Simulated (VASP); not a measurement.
Wanted: the native input for a VASP 6.6.1 run.

| Property | Result |
| --- | --- |
| Task | single point |
| Functional | PBE |
| Potentials or basis | VASP PAW PBE potentials, release 64 (Co, O) |
| Cutoff | 600 eV |
| k mesh | 18 × 18 × 18 |
| Occupations | gaussian, width 0.1 eV |
| Spin | no spin polarisation |
| Dipole correction | no |
| Further INCAR settings | ALGO = Normal; EDIFF = 1e-06; NBANDS = 14 |

The structure of CoO lies in POSCAR:

```
CoO
1.0
    0.0000000000      2.0510891369      2.0510891369
    2.0510891369      0.0000000000      2.0510891369
    2.0510891369      2.0510891369      0.0000000000
Co O
1 1
Direct
    0.0000000000      0.0000000000      0.0000000000
    0.5000000000      0.5000000000      0.5000000000
```

These files were run (other wordings do the same):

INCAR

```
  ALGO = Normal
  EDIFF = 1E-6
  ENCUT = 600
  GGA = PE
  GGA_COMPAT = False
  ISIF = 2
  ISMEAR = 0
  LASPH = True
  LCHARG = False
  LREAL = False
  LWAVE = False
  NBANDS = 14
  NELM = 120
  PREC = Accurate
  SIGMA = 0.1
```

KPOINTS

```
k-points
0
Gamma
  18 18 18
```

Potentials or basis: VASP PAW PBE potentials, release 64 (Co, O).

Command:

```bash
$ cat potpaw_PBE.64/Co/POTCAR potpaw_PBE.64/O/POTCAR > POTCAR
$ mpirun -np 1 vasp_std > vasp.out
```

Results of the run:

```
Pressure               : -0.2 GPa
Band gap on the k mesh : zero (an odd number of electrons rules out a gap without spin polarisation)
```

Caveat: an odd number of electrons without spin polarisation forces a metal; a magnetic or distorted state may lie lower; the run has no spin polarisation; semilocal functionals often make such compounds metallic where correlation or magnetic order opens a gap, which also shifts bond lengths.

Run time: 38 s on 1 thread of Intel Xeon 8481C, on a shared host, peak memory 0.19 GiB.
